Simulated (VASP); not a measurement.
Here is a VASP 6.6.1 calculation.

File INCAR:

```
PREC     = Accurate       # precision mode
ENCUT    = 520            # plane-wave cutoff, eV
EDIFF    = 1E-6           # SCF threshold, eV
ISMEAR   = 0              # smearing method
SIGMA    = 0.05           # smearing width, eV
LREAL    = F              # projectors in reciprocal space
LASPH    = T              # aspherical terms in the spheres
NELM     = 120            # most SCF steps
ALGO     = Normal         # electronic algorithm
ISIF     = 2              # what is computed and relaxed
LWAVE    = F              # write WAVECAR
LCHARG   = F              # write CHGCAR
LDIPOL   = T            
IDIPOL   = 3            
DIPOL    = 0.5 0.5 0.377
GGA      = PE             # functional
IVDW     = 12             # dispersion correction
NBANDS   = 26             # bands
GGA_COMPAT= F            
NELMDL   = -8
```

Contents of KPOINTS:

```
regular mesh
0
Gamma
  9 9 1
```

Contents of POSCAR:

```
ZnO
1.0
    3.2718507653      0.0000000000      0.0000000000
   -1.6359253827      2.8335058801      0.0000000000
    0.0000000000      0.0000000000     17.5000000000
Zn O
2 2
Direct
    0.3333333333      0.6666666667      0.2571428571
    0.6666666667      1.3333333333      0.4971428571
    0.6666666667      0.3333333333      0.2571428571
    0.3333333333      1.6666666667      0.4971428571
```

Potentials or basis: VASP PAW PBE potentials, release 64 (Zn, O).

Run with:

```sh
$ cat potpaw_PBE.64/Zn/POTCAR potpaw_PBE.64/O/POTCAR > POTCAR
$ mpirun -np 1 vasp_std > vasp.out
```

Problem. What does it give for the largest force?

Solution. 0.081 eV/Å.

Problem. Estimate the band gap on the k mesh.

Solution. 1.36 eV.

Problem. Predict the dispersion energy per atom.

Solution. -0.104 eV.

Forces in eV/Å, atoms in the order of the input:
```
Zn   0.000  0.000  0.081
Zn   0.000  0.000 -0.081
O    0.000  0.000  0.019
O    0.000  0.000 -0.019
```

Caveat: the cell differs from its parent crystal (layers slid over each other).

Timing: the PBE+D3(BJ) single point behind this (4 atoms in its input) took 2.1 min on one MPI rank of Intel Xeon 8259CL. The host was shared with other jobs.
